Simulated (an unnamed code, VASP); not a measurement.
## One calculation of Cu, two programs

Contents of POSCAR:

```
Cu
1.0
    2.5293395074      0.0000000000      0.0000000000
   -1.2646697537      2.1904722682      0.0000000000
    0.0000000000      0.0000000000      8.2639398540
Cu
4
Direct
    0.0000000000      0.0000000000      0.0000000000
    0.3333333333      0.6666666667      0.2500000000
    0.0000000000      0.0000000000      0.5000000000
    0.6666666667      0.3333333333      0.7500000000
```

The input INCAR.step1:

```
SYSTEM = Cu
PREC = Accurate ; ENCUT = 520
ISMEAR = 0 ; SIGMA = 0.15
LREAL = .False. ; LASPH = .True.
NELM = 60 ; NBANDS = 30
GGA = PE ; ALGO = Normal
EDIFF = 1E-4 ; LWAVE = .True.
LCHARG = .False.
```

Contents of INCAR.step2:

```
SYSTEM = Cu
PREC = Accurate ; ENCUT = 520
EDIFF = 1E-6 ; ISMEAR = 0
SIGMA = 0.15 ; LREAL = .False.
LASPH = .True. ; NELM = 60
ALGO = Normal ; ISIF = 2
LWAVE = .False. ; LCHARG = .True.
METAGGA = R2SCAN ; LMIXTAU = .True.
LELF = .True. ; LVHAR = .True.
NBANDS = 30 ; ISTART = 1
```

The input KPOINTS:

```
Automatic mesh
0
Gamma
  24 24 8
  0 0 0
```

Input for the unnamed code:

```yaml
crystal:
  lattice:
    - [2.5293395074, 0.0, 0.0]
    - [-1.2646697537, 2.1904722682, 0.0]
    - [0.0, 0.0, 8.263939854]
  atoms:
    - { symbol: Cu, position: [0.0, 0.0, 0.0] }
    - { symbol: Cu, position: [0.3333333333, 0.6666666667, 0.25] }
    - { symbol: Cu, position: [0.0, 0.0, 0.5] }
    - { symbol: Cu, position: [0.6666666667, 0.3333333333, 0.75] }
basis:
  ecutwfc: 500
kpoints:
  mp_grid: { grid: [24, 24, 8] }
hamiltonian:
  xc: r2scan
scf:
  occupations: { method: gaussian, width: 0.15 }
output:
  forces: true
  stress: true
  eigenvalues: true
```

Alike in both runs: task single point; functional r2SCAN; k mesh 24 × 24 × 8; occupations gaussian, width 0.15 eV; no spin polarisation.

|  | VASP | unnamed code |
| --- | --- | --- |
| version | VASP 6.6.1 | unnamed code |
| potentials or method | VASP PAW PBE potentials, release 64 (Cu) | scalar-relativistic, plane waves, PAW |
| plane-wave cutoff (eV) | 520 | 500 |
| valence electrons in the cell | 44 | 76 |

```tsv
	VASP	unnamed code	unnamed code less VASP
gap on the k mesh at the Fermi level (eV)	none	none	-
pressure (GPa)	0.7	0.0	-0.68
traceless stress, the component that is largest in VASP (GPa)	0.19	0.11	-0.080
```

VASP's potentials were made for PBE, not for r2SCAN. A gap of «none» marks a metal or a gap that the smearing closes. VASP's potentials hold 44 valence electrons a cell and the unnamed code's 76, so a difference there can come from the potentials and not from the codes.

Time and hardware:

|  | unnamed code | VASP |
| --- | --- | --- |
| wall time | 28 s | not given |
| run on | 1 thread | 1 core |
| processor | AMD EPYC 9R45 (Zen 5) | Intel Xeon 8259CL |
| launch command | `dft run input.yaml --threads 1 --pin off --max-ram 2560MiB --backend cpu --events-out ev --progress --plain --runs-dir out` | `mpirun -np 1 vasp_std > vasp.out` |

Each time is that of a single run on a host shared with other jobs, which can slow it. A time includes anything else that the run computed. The unnamed code was a development build. These times show the scale of the cost.
